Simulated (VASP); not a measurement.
# Sn in VASP: notebook

The runs below take Sn through electric field gradients, with LDA.

All numbers are computed with VASP 6.6.1; they aren't measurements. Logs are shortened: lines on timing, memory, paths and dates and some standing lists are left out, and cuts for length are marked.

**1. The cell of the first run**

Symmetry: C2/c, No. 15, monoclinic system. The conventional cell has a = 3.181 Å, b = 8.289 Å, c = 4.380 Å, α = 90.00°, β = 110.48°, γ = 90.00°. Within 4.0 Å of Sn (site symmetry 2) lie 10 Sn at 3.01 to 3.79 Å.

**2. Electric field gradients, LDA (equal xy, yz and zx shear strains of -1 %)**

The input, INCAR:

```
  ALGO = Normal
  EDIFF = 1E-8
  ENCUT = 520
  GGA = CA
  ISIF = 2
  ISMEAR = -1
  KPAR = 2
  LASPH = True
  LCHARG = False
  LEFG = True
  LREAL = False
  LWAVE = False
  NBANDS = 21
  NELM = 100
  PREC = Accurate
  SIGMA = 0.05
```

The input, KPOINTS:

```
k-points
0
Gamma
  15 15 15
```

The input, POSCAR:

```
Sn
1.0
   -2.9383825000      2.9224760000      1.5906500000
    2.9224760000     -2.9383825000      1.5906500000
    2.9092240000      2.9092240000     -1.6198085000
Sn
2
Direct
    0.0000000000      0.0000000000      0.0000000000
    0.7500000000      0.2500000000      0.5000000000
```

Potentials or basis: VASP PAW LDA potentials, release 64 (Sn_d).

The run is started by

```
$ cat potpaw_LDA.64/Sn_d/POTCAR > POTCAR
$ mpirun -np 2 vasp_std > vasp.out
```

OUTCAR:

```text
EDIFF = 1E-8
   ENCUT = 520
   GGA = CA
   ISIF = 2
   ISMEAR = -1
   LASPH = True
   LREAL = False
   NELM = 100
   PREC = Accurate

 ion  position               nearest neighbor table
   1  0.000  0.000  0.000-   2 3.01   2 3.01   2 3.03   2 3.03   2 3.75   2 3.75
   2  0.750  0.250  0.500-   1 3.01   1 3.01   1 3.03   1 3.03   1 3.75   1 3.75

  Warning from LATTYP: Got some problem with cell dimensions!
  Tried to take original basis but could not verify dimensions!
  LATTYP: Found a base centered monoclinic cell.
 ALAT       =     3.1813795315
 B/A-ratio  =     2.6053180690
 C/A-ratio  =     1.3766330540
 COS(beta)  =    -0.3499229918

  Lattice vectors:

 A1 = (   2.9383825000,  -2.9224760000,  -1.5906500000)
 A2 = (  -2.9224760000,   2.9383825000,  -1.5906500000)
 A3 = (   2.8933175000,   2.8933175000,   1.5614915000)

Analysis of symmetry for initial positions (statically):
=====================================================================
 Subroutine PRICEL returns:
 Original cell was already a primitive cell.

 Routine SETGRP: Setting up the symmetry group for a
 base centered monoclinic supercell.

 Subroutine GETGRP returns: Found  4 space group operations
 (whereof  2 operations were pure point group operations)
 out of a pool of  4 trial point group operations.

The static configuration has the point symmetry C_2 .
 The point group associated with its full space group is C_2h.

Analysis of symmetry for dynamics (positions and initial velocities):
=====================================================================
 Subroutine PRICEL returns:
 Original cell was already a primitive cell.

 Routine SETGRP: Setting up the symmetry group for a
 base centered monoclinic supercell.

 Subroutine GETGRP returns: Found  4 space group operations
 (whereof  2 operations were pure point group operations)
 out of a pool of  4 trial point group operations.

The dynamic configuration has the point symmetry C_2 .
 The point group associated with its full space group is C_2h.

 Subroutine INISYM returns: Found  4 space group operations
 (whereof  2 operations are pure point group operations),
 and found     1 'primitive' translations

----------------------------------------------------------------------------------------

[... 121 lines left out ...]
   LEPSILON=     F    determine dielectric tensor
   LRPA    =     F    only Hartree local field effects (RPA)
 non-spin polarized calculation
  energy-cutoff  :      520.00
  volume of cell :       54.09
 maximum number of plane-waves:      1472
 NGX is ok and might be reduce to    36

 number of electron      28.0000001 magnetization

 Free energy of the ion-electron system (eV)
  ---------------------------------------------------
  ext. energy  EPLUGINS =         0.00000000
  ---------------------------------------------------
  free energy    TOTEN  =        -8.97052069 eV

  energy without entropy =       -8.96279227  energy(sigma->0) =       -8.96665648

 E-fermi :   7.7322     XC(G=0): -10.5626

 val. band max:        7.7314844642   @ k =  -0.1333  -0.2000   0.2000
 cond. band min:       7.7337251911   @ k =   0.2667  -0.0000   0.0667
 fundamental gap:      0.0022407270
 Fermi energy:         7.7322125714

 k-point     1 :       0.0000    0.0000    0.0000
  band No.  band energies     occupation
      1     -13.8167      2.00000
      2     -13.7285      2.00000
      3     -13.6861      2.00000
      4     -13.6726      2.00000
      5     -13.5203      2.00000
      6     -13.5199      2.00000
[... 565 lines left out ...]
     20      14.8707      0.00000
     21      15.7380      0.00000

 [... further k-points ...]
[... 5 lines left out ...]
  --------------------------------------------------------------------------------------
  -------------------------------------------------------------------------------------
  Total       -0.4958659     -0.4958659     -0.8172623      0.0935897      0.0997033      0.0997034
  in kB      -14.6873186    -14.6873186    -24.2069325      2.7720843      2.9531661      2.9531676
  external PRESSURE =     -17.8605232 kB  Pullay stress =       0.0000000 kB

 VOLUME and BASIS-vectors are now :
 -----------------------------------------------------------------------------
  energy-cutoff  :      520.00
  volume of cell :       54.09
      direct lattice vectors                 reciprocal lattice vectors
    -2.938382500  2.922476000  1.590650000     0.002441397  0.173064864  0.315214438
     2.922476000 -2.938382500  1.590650000     0.173064864  0.002441397  0.315214438
     2.909224000  2.909224000 -1.619808500     0.172346937  0.172346937  0.001723469

 POSITION                                       TOTAL-FORCE (eV/Angst)
 -----------------------------------------------------------------------------------
      0.00000      0.00000      0.00000         0.019601     -0.019601     -0.000000
     -0.01856      2.91187      0.78075        -0.019601      0.019601      0.000000
 -----------------------------------------------------------------------------------
    total drift:                               -0.000000      0.000000     -0.000000

  FREE ENERGIE OF THE ION-ELECTRON SYSTEM (eV)
  ---------------------------------------------------
  free  energy   TOTEN  =        -8.9705206949 eV

  energy  without entropy=       -8.9627922711  energy(sigma->0) =       -8.96665648

 Electric field gradients (V/A^2)
---------------------------------------------------------------------
 ion       V_xx      V_yy      V_zz      V_xy      V_xz      V_yz
---------------------------------------------------------------------
   1     -22.545   -22.545    45.090    -0.254    -2.166    -2.166
   2     -22.545   -22.545    45.090    -0.254    -2.166    -2.166
---------------------------------------------------------------------

 Electric field gradients after diagonalization (V/A^2)
 (convention: |V_zz| > |V_xx| > |V_yy|)
----------------------------------------------------------------------
 ion       V_xx      V_yy      V_zz     asymmetry (V_yy - V_xx)/ V_zz
----------------------------------------------------------------------
   1     -22.936   -22.291    45.228       0.014
   2     -22.936   -22.291    45.228       0.014
----------------------------------------------------------------------

           NMR quadrupolar parameters

 Cq : quadrupolar parameter    Cq=e*Q*V_zz/h
 eta: asymmetry parameters     (V_yy - V_xx)/ V_zz
 Q  : nuclear electric quadrupole moment in mb (millibarn)
----------------------------------------------------------------------
 ion       Cq(MHz)       eta       Q (mb)
----------------------------------------------------------------------
   1       0.109       0.014       1.000
   2       0.109       0.014       1.000
----------------------------------------------------------------------
```

stdout:

```text
POSCAR found type information on POSCAR Sn
 POSCAR found :  1 types and       2 ions
 scaLAPACK will be used
 LDA part: xc-table for (Slater(with rela. corr.)+CA(PZ))
 , standard interpolation
 POSCAR, INCAR and KPOINTS ok, starting setup
 FFT: planning ... GRIDC
 FFT: planning ... GRID_SOFT
 FFT: planning ... GRID
 WAVECAR not read
 entering main loop
ion   1

ion   2
```

Run time: 4.4 min. Hardware: 2 MPI ranks of AMD EPYC 9R45 (Zen 5), shared host; peak memory 0.79 GiB.

Results:

```yaml
Free_energy: -8.9705 eV
Pressure: -1.8 GPa
Largest_force: 0.028 eV/Å
Band_gap_on_the_k_mesh: zero (bands 14 and 15 overlap by 4.31 eV)
Largest_electric_field_gradient_by_atom: Sn +45.2 V/Å²
```

Forces on the atoms (eV/Å):
```
Sn   0.020 -0.020  0.000
Sn  -0.020  0.020  0.000
```

Electric field gradients, principal values (V/Å²):
```tsv
atom	least	middle	greatest (by size)
1 Sn	-22.291	-22.936	45.228
2 Sn	-22.291	-22.936	45.228
```

Caveat: the cell differs from its parent crystal (equal xy, yz and zx shear strains of -1 %); without QUAD_EFG the Cq values of the log hold for a quadrupole moment of 1 mb, not for the nuclei; spin-orbit coupling is left out, which moves the levels of the heavy elements.

(Continued in part 2 of 2.)

The gap in the log of VASP goes by the Fermi energy; the results here count the filled bands.